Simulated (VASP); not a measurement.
The system is Bi.

```xyz
1
Lattice="3.4449 0.0000 0.0000 -1.7224 2.9834 0.0000 0.0000 0.0000 3.2382" Properties=species:S:1:pos:R:3 pbc="T T T"
Bi    0.0000    0.0000    0.0000
```

This isn't the form of Bi at room conditions, which is rhombohedral.

```yaml
Program: VASP 6.6.1
Task: relaxation of cell and atoms
Functional: PBE
Potentials_or_basis: VASP PAW PBE potentials, release 64 (Bi_d)
Cutoff: 600 eV
k_mesh: 14 × 14 × 13
Occupations: fermi-dirac, width 0.1 eV
Spin: no spin polarisation
```

At the start: pressure 0.7 GPa; volume 33.28 Å³/atom.

Problem. How do energy, volume and symmetry change on relaxing?

Solution. Over 16 steps the energy falls by 2.4 meV/atom and the volume is 33.75 Å³/atom (+1.4 %); space group P6/mmm (No. 191, to 0.1 Å) before and after.

Step by step:
| step | energy change (eV) | largest force (eV/Å) | pressure (GPa) | volume (Å³) |
| --- | --- | --- | --- | --- |
| 1 | 0.0000 | 0.0000 | 0.72 | 33.28 |
| 2 | -0.0020 | 0.0000 | -0.35 | 34.00 |
| 3 | -0.0024 | 0.0000 | -0.04 | 33.79 |
| 4 | -0.0024 | 0.0000 | -0.04 | 33.80 |
| 5 | -0.0023 | 0.0000 | -0.22 | 33.90 |
| 6 | -0.0024 | 0.0000 | -0.18 | 33.81 |
| 7 | -0.0023 | 0.0000 | 0.18 | 33.64 |
| 8 | -0.0024 | 0.0000 | 0.00 | 33.75 |
| 9 | -0.0024 | 0.0000 | 0.00 | 33.75 |
| 10 | -0.0024 | 0.0000 | -0.03 | 33.74 |
| 11 | -0.0024 | 0.0000 | 0.10 | 33.69 |
| 12 | -0.0024 | 0.0000 | 0.12 | 33.73 |
| 13 | -0.0024 | 0.0000 | 0.04 | 33.74 |
| 14 | -0.0024 | 0.0000 | -0.02 | 33.78 |
| 15 | -0.0024 | 0.0000 | -0.06 | 33.75 |
| 16 | -0.0024 | 0.0000 | 0.00 | 33.75 |

Final structure:
```yaml
crystal:
  lattice:
    - [3.44670, 0.00000, 0.00000]
    - [-1.72335, 2.98493, 0.00000]
    - [0.00000, 0.00000, 3.28021]
  atoms:
    - { symbol: Bi, position: [0.00000, 0.00000, 0.00000] }
```

Timing: the PBE cell relaxation behind this took 4 min of wall time on one MPI rank of virtual AMD Turin. The command was `mpirun -np 1 vasp_std > vasp.out`. The host was shared, so the time is rough.
